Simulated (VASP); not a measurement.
Write the native input for VASP 6.6.1 that does the following.

* Task: single point
* Functional: PBE
* Potentials or basis: VASP PAW PBE potentials, release 64 (Sb, Bi_d, S)
* Cutoff: 500 eV
* k mesh: 6 × 6 × 2
* Occupations: gaussian, width 0.2 eV
* Spin: no spin polarisation
* Dipole correction: no
* Further INCAR settings: ALGO = Normal; EDIFF = 1e-06; NBANDS = 56

The structure of BiSbS4 lies in POSCAR:

```
BiSbS4
1.0
    4.5365702204      0.0000000031      0.0000000000
   -2.2682851129      3.9287850553      0.0000000000
    0.0000000000      0.0000000000     14.0938715865
Sb Bi S
2 2 8
Direct
    0.0000000000      1.0000000000      0.0000000000
    0.0000000000      1.0000000000      0.5000000000
    0.0000000000      1.0000000000      0.2500000000
    0.0000000000      1.0000000000      0.7500000000
    0.3333333333      0.6666666667      0.3766424241
    0.3333333333      0.6666666667      0.8766424241
    0.3333333333      0.6666666667      0.1233575759
    0.3333333333      0.6666666667      0.6233575759
    0.6666666667      0.3333333333      0.3766424241
    0.6666666667      0.3333333333      0.8766424241
    0.6666666667      0.3333333333      0.1233575759
    0.6666666667      0.3333333333      0.6233575759
```

One way to write it, as run:

INCAR

```
ALGO     = Normal         # electronic algorithm
EDIFF    = 1E-6           # SCF threshold, eV
ENCUT    = 500            # plane-wave cutoff, eV
GGA      = PE             # functional
GGA_COMPAT= False        
ISIF     = 2              # what is computed and relaxed
ISMEAR   = 0              # smearing method
LASPH    = True           # aspherical terms in the spheres
LCHARG   = True           # write CHGCAR
LELF     = True           # ELF
LREAL    = False          # projectors in reciprocal space
LVHAR    = True         
LWAVE    = False          # write WAVECAR
NBANDS   = 56             # bands
NELM     = 120            # most SCF steps
PREC     = Accurate       # precision mode
SIGMA    = 0.2            # smearing width, eV
```

KPOINTS

```
k-points
0
Gamma
  6 6 2
```

Potentials or basis: VASP PAW PBE potentials, release 64 (Sb, Bi_d, S).

Launch:

```bash
$ cat potpaw_PBE.64/Sb/POTCAR potpaw_PBE.64/Bi_d/POTCAR potpaw_PBE.64/S/POTCAR > POTCAR
$ mpirun -np 1 vasp_std > vasp.out
```

It gave:

```yaml
Pressure: -0.6 GPa
Largest_force: 0.022 eV/Å
Band_gap_on_the_k_mesh: zero (bands 44 and 45 overlap by 1.68 eV)
```

Caveat: spin-orbit coupling is left out, which moves the levels of the heavy elements.

Wall time 6.2 min on 1 thread of Intel Xeon 8481C, with other jobs on the host, peak memory 0.45 GiB.
